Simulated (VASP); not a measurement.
# NaTlS2 (P-4m2) in VASP: single point with PBE

Aim: the single point of NaTlS2 with PBE.

Everything below comes from runs of VASP 6.6.1. Logs are shortened: lines on timing, memory, paths and dates and some standing lists are left out, and cuts for length are marked.

### 1 The cell of the first run

Symmetry: P-4m2, No. 115, tetragonal system. The conventional cell has a = 4.104 Å, b = 4.104 Å, c = 6.639 Å, α = 90.00°, β = 90.00°, γ = 90.00°. Na (site symmetry -4m2) has 4 S at 2.73 Å within 3.6 Å. Within 3.4 Å of S (site symmetry 2mm) lie 2 Tl at 2.55 Å and 2 Na at 2.73 Å. Tl (site symmetry -4m2) has 4 S at 2.55 Å within 3.4 Å.

### 2 Single point, PBE

Contents of INCAR:

```
PREC = Accurate
ENCUT = 500
EDIFF = 1E-6
ISMEAR = 0
SIGMA = 0.01
LREAL = F
LASPH = T
NELM = 120
ALGO = Normal
ISIF = 2
LWAVE = F
LCHARG = F
GGA = PE
NBANDS = 24
GGA_COMPAT = F
```

Contents of KPOINTS:

```
Automatic mesh
0
Gamma
  4 4 2
```

Contents of POSCAR:

```
NaTlS2
1.0
    4.1044901738      0.0000000000      0.0000000000
    0.0000000000      4.1044901738      0.0000000000
    0.0000000000      0.0000000000      6.6389352781
Na S Tl
1 2 1
Direct
    0.0000000000      0.0000000000      0.0000000000
    0.0000000000      0.5000000000      0.2708669250
    0.5000000000      0.0000000000      0.7291330750
    0.5000000000      0.5000000000      0.5000000000
```

Potentials or basis: VASP PAW PBE potentials, release 64 (Na_pv, S, Tl_d).

Command:

```console
> cat potpaw_PBE.64/Na_pv/POTCAR potpaw_PBE.64/S/POTCAR potpaw_PBE.64/Tl_d/POTCAR > POTCAR
> mpirun -np 1 vasp_std > vasp.out
```

OUTCAR:

```text
PREC = Accurate
   ENCUT = 500
   EDIFF = 1E-6
   ISMEAR = 0
   LREAL = F
   LASPH = T
   NELM = 120
   ISIF = 2
   GGA = PE

 ion  position               nearest neighbor table
   1  0.000  0.000  0.000-   2 2.73   3 2.73   2 2.73   3 2.73
   2  0.000  0.500  0.271-   4 2.55   4 2.55   1 2.73   1 2.73
   3  0.500  0.000  0.729-   4 2.55   4 2.55   1 2.73   1 2.73
   4  0.500  0.500  0.500-   2 2.55   3 2.55   3 2.55   2 2.55

  LATTYP: Found a simple tetragonal cell.
 ALAT       =     4.1044901738
 C/A-ratio  =     1.6174810992

  Lattice vectors:

 A1 = (   4.1044901738,   0.0000000000,   0.0000000000)
 A2 = (   0.0000000000,   4.1044901738,   0.0000000000)
 A3 = (   0.0000000000,   0.0000000000,   6.6389352781)

Analysis of symmetry for initial positions (statically):
=====================================================================
 Subroutine PRICEL returns:
 Original cell was already a primitive cell.

 Routine SETGRP: Setting up the symmetry group for a
 simple tetragonal supercell.

 Subroutine GETGRP returns: Found  8 space group operations
 (whereof  8 operations were pure point group operations)
 out of a pool of 16 trial point group operations.

The static configuration has the point symmetry D_2d.

Analysis of symmetry for dynamics (positions and initial velocities):
=====================================================================
 Subroutine PRICEL returns:
 Original cell was already a primitive cell.

 Routine SETGRP: Setting up the symmetry group for a
 simple tetragonal supercell.

 Subroutine GETGRP returns: Found  8 space group operations
 (whereof  8 operations were pure point group operations)
 out of a pool of 16 trial point group operations.

The dynamic configuration has the point symmetry D_2d.

 Subroutine INISYM returns: Found  8 space group operations
 (whereof  8 operations are pure point group operations),
 and found     1 'primitive' translations

----------------------------------------------------------------------------------------

                                     Primitive cell

  volume of cell :     111.8451

  direct lattice vectors                    reciprocal lattice vectors
     4.104490174  0.000000000  0.000000000     0.243635618  0.000000000  0.000000000
     0.000000000  4.104490174  0.000000000     0.000000000  0.243635618  0.000000000
     0.000000000  0.000000000  6.638935278     0.000000000  0.000000000  0.150626563

  length of vectors
     4.104490174  4.104490174  6.638935278     0.243635618  0.243635618  0.150626563

  position of ions in fractional coordinates (direct lattice)
     0.000000000  0.000000000  0.000000000
     0.000000000  0.500000000  0.270866925
     0.500000000  0.000000000  0.729133075
     0.500000000  0.500000000  0.500000000

  ion indices of the primitive-cell ions
   primitive index   ion index
                 1           1
                 2           2
                 3           3
                 4           4

----------------------------------------------------------------------------------------

 KPOINTS: Automatic mesh

Automatic generation of k-mesh.
 Grid dimensions read from file:
 generate k-points for:    4    4    2

 Generating k-lattice:

  Cartesian coordinates                     Fractional coordinates (reciprocal lattice)
     0.060908904  0.000000000  0.000000000     0.250000000  0.000000000  0.000000000
     0.000000000  0.060908904  0.000000000     0.000000000  0.250000000  0.000000000
     0.000000000  0.000000000  0.075313281     0.000000000  0.000000000  0.500000000

  Length of vectors
     0.060908904  0.060908904  0.075313281

  Shift w.r.t. Gamma in fractional coordinates (k-lattice)
     0.000000000  0.000000000  0.000000000

 Subroutine IBZKPT returns following result:
 ===========================================

 Found     12 irreducible k-points:

 Following reciprocal coordinates:
            Coordinates               Weight
  0.000000  0.000000  0.000000      1.000000
  0.250000  0.000000  0.000000      4.000000
  0.500000  0.000000  0.000000      2.000000
  0.250000  0.250000  0.000000      4.000000
  0.500000  0.250000  0.000000      4.000000
  0.500000  0.500000  0.000000      1.000000
  0.000000  0.000000  0.500000      1.000000
  0.250000  0.000000  0.500000      4.000000
  0.500000  0.000000  0.500000      2.000000
  0.250000  0.250000  0.500000      4.000000
  0.500000  0.250000  0.500000      4.000000
  0.500000  0.500000  0.500000      1.000000
   k-points           NKPTS =     12   k-points in BZ     NKDIM =     12   number of bands    NBANDS=     24
   number of dos      NEDOS =    301   number of ions     NIONS =      4
   total plane-waves  NPLWV =  43200
   dimension x,y,z NGX =    30 NGY =   30 NGZ =   48
   dimension x,y,z NGXF=    60 NGYF=   60 NGZF=   96
   ions per type =               1   2   1
   NGX,Y,Z   is equivalent  to a cutoff of  12.15, 12.15, 12.02 a.u.
   NGXF,Y,Z  is equivalent  to a cutoff of  24.30, 24.30, 24.04 a.u.
 SYSTEM =  unknown system
   PREC   = accura    normal or accurate (medium, high low for compatibility)
   ISTART =      0    job   : 0-new  1-cont  2-samecut
   ICHARG =      2    charge: 1-file 2-atom 10-const
   ISPIN  =      1    spin polarized calculation?
   LNONCOLLINEAR =      F non collinear calculations
   LSORBIT =      F    spin-orbit coupling
   LASPH  =      T    aspherical Exc in radial PAW
   ENCUT  =  500.0 eV  36.75 Ry    6.06 a.u.   7.48  7.48 12.10*2*pi/ulx,y,z
   NELM   =    120;   NELMIN=  2; NELMDL= -5     # of ELM steps
   EDIFF  = 0.1E-05   stopping-criterion for ELM
   LREAL  =      F    real-space projection
   EDIFFG = 0.1E-04   stopping-criterion for IOM
   NSW    =      0    number of steps for IOM
   IBRION =     -1    ionic relax: 0-MD 1-quasi-New 2-CG
   NFREE  =      0    steps in history (QN), initial steepest desc. (CG)
   ISIF   =      2    stress and relaxation
   ISYM   =      2    0-nonsym 1-usesym 2-fastsym
   POTIM  = 0.5000    time-step for ionic-motion
   TEBEG  =    0.0;   TEEND  =   0.0 temperature during run
   PSTRESS=    0.0 pullay stress
   NELECT =      32.0000    total number of electrons
   NUPDOWN=      -1.0000    fix difference up-down
   EMIN   =  10.00;   EMAX   =-10.00  energy-range for DOS
   EFERMI =   0.00;   METHOD = LEGACY
   ISMEAR =     0;   SIGMA  =   0.01  broadening in eV -4-tet -1-fermi 0-gaus
   EFERMI_NEDOS =   21; number of points for ismear=-14 and -15
   IALGO  =     38    algorithm
   IMIX   =      4    mixing-type and parameters
     AMIX     =   0.40;   BMIX     =  1.00
     AMIX_MAG =   1.60;   BMIX_MAG =  1.00
  volume/ion in A,a.u.               =      27.96       188.69
  Fermi-wavevector in a.u.,A,eV,Ry     =   1.078746  2.038534 15.833004  1.163693
  Thomas-Fermi vector in A             =   2.214693
   LORBIT       =      0    0 simple, 1 ext, 2 COOP (PROOUT), +10 PAW based schemes
   GGA     = PE    functional components
   LHFCALC =     F    Hartree Fock is set to
   AEXX    =    0.0000 exact exchange contribution
   IVDW    =     0    specifies the selected vdW correction
   LEPSILON=     F    determine dielectric tensor
   LRPA    =     F    only Hartree local field effects (RPA)
 non-spin polarized calculation
 Gauss-broadening in eV      SIGMA  =   0.01
  energy-cutoff  :      500.00
  volume of cell :      111.85
 maximum number of plane-waves:      2857
 NGX is ok and might be reduce to    30

 number of electron      31.9999994 magnetization

 Free energy of the ion-electron system (eV)
  ---------------------------------------------------
  ext. energy  EPLUGINS =         0.00000000
  ---------------------------------------------------
  free energy    TOTEN  =       -13.87870359 eV

  energy without entropy =      -13.87870359  energy(sigma->0) =      -13.87870359

 E-fermi :   1.5312     XC(G=0):  -8.0642

 val. band max:        1.4759012833   @ k =   0.0000   0.0000   0.0000
 cond. band min:       2.2765966513   @ k =   0.0000   0.0000   0.0000
 fundamental gap:      0.8006953680
 Fermi energy:         1.5311800329

 k-point     1 :       0.0000    0.0000    0.0000
  band No.  band energies     occupation
      1     -20.7287      2.00000
      2     -20.7287      2.00000
      3     -20.6795      2.00000
      4     -10.4944      2.00000
      5     -10.3920      2.00000
      6      -9.0979      2.00000
[... 16 lines left out ...]
     23       9.3640      0.00000
     24      11.4839      0.00000

 k-point     2 :       0.2500    0.0000    0.0000
  band No.  band energies     occupation
      1     -20.7338      2.00000
      2     -20.7284      2.00000
      3     -20.6785      2.00000
      4     -10.4350      2.00000
      5     -10.3780      2.00000
      6      -9.0930      2.00000
[... 16 lines left out ...]
     23       9.2005      0.00000
     24      11.6343      0.00000

 k-point     3 :       0.5000    0.0000    0.0000
  band No.  band energies     occupation
      1     -20.7389      2.00000
      2     -20.7281      2.00000
      3     -20.6775      2.00000
      4     -10.4203      2.00000
      5     -10.3419      2.00000
      6      -9.0879      2.00000
[... 16 lines left out ...]
     23       9.0867      0.00000
     24      10.9437      0.00000
[... 190 lines left out ...]
 k-point    11 :       0.5000    0.2500    0.5000
  band No.  band energies     occupation
      1     -20.7384      2.00000
      2     -20.7331      2.00000
      3     -20.6765      2.00000
      4     -10.3864      2.00000
      5     -10.3353      2.00000
      6      -9.0246      2.00000
[... 16 lines left out ...]
     23      10.2758      0.00000
     24      10.4633      0.00000

 k-point    12 :       0.5000    0.5000    0.5000
  band No.  band energies     occupation
      1     -20.7380      2.00000
      2     -20.7380      2.00000
      3     -20.6755      2.00000
      4     -10.3487      2.00000
      5     -10.3487      2.00000
      6      -8.9298      2.00000
[... 16 lines left out ...]
     23       9.6606      0.00000
     24       9.8600      0.00000

------------------------ aborting loop because EDIFF is reached ----------------------------------------

  FORCE on cell =-STRESS in cart. coord.  units (eV):
  Direction    XX          YY          ZZ          XY          YZ          ZX
  --------------------------------------------------------------------------------------
  -------------------------------------------------------------------------------------
  Total        0.9295240      0.9295240      0.8614931      0.0000000      0.0000000      0.0000000
  in kB       13.3154029     13.3154029     12.3408618      0.0000000      0.0000000      0.0000000
  external PRESSURE =      12.9905558 kB  Pullay stress =       0.0000000 kB

 VOLUME and BASIS-vectors are now :
 -----------------------------------------------------------------------------
  energy-cutoff  :      500.00
  volume of cell :      111.85
      direct lattice vectors                 reciprocal lattice vectors
     4.104490174  0.000000000  0.000000000     0.243635618  0.000000000  0.000000000
     0.000000000  4.104490174  0.000000000     0.000000000  0.243635618  0.000000000
     0.000000000  0.000000000  6.638935278     0.000000000  0.000000000  0.150626563

 POSITION                                       TOTAL-FORCE (eV/Angst)
 -----------------------------------------------------------------------------------
      0.00000      0.00000      0.00000        -0.000000     -0.000000      0.000000
      0.00000      2.05225      1.79827        -0.000000     -0.000000     -0.135107
      2.05225      0.00000      4.84067        -0.000000      0.000000      0.135107
      2.05225      2.05225      3.31947         0.000000     -0.000000      0.000000
 -----------------------------------------------------------------------------------
    total drift:                                0.000000      0.000000      0.000000

  FREE ENERGIE OF THE ION-ELECTRON SYSTEM (eV)
  ---------------------------------------------------
  free  energy   TOTEN  =       -13.8787035892 eV

  energy  without entropy=      -13.8787035892  energy(sigma->0) =      -13.87870359
```

Run time: 30 s. Hardware: 1 thread of Intel Xeon 8481C, shared host; peak memory 0.21 GiB.

Results:

```yaml
Free_energy: -13.8787 eV
Pressure: 1.3 GPa
Largest_force: 0.135 eV/Å
Band_gap_on_the_k_mesh: 0.80 eV
```

Forces in eV/Å, atoms in the order of the input:
```
Na   0.000  0.000  0.000
S    0.000  0.000 -0.135
S    0.000  0.000  0.135
Tl   0.000  0.000  0.000
```

Stress tensor (GPa, compression positive):
```
1.33 0.00 0.00
0.00 1.33 0.00
0.00 0.00 1.23
```

Caveat: the k points lie up to 0.47 Å⁻¹ apart; spin-orbit coupling is left out, which moves the levels of the heavy elements.
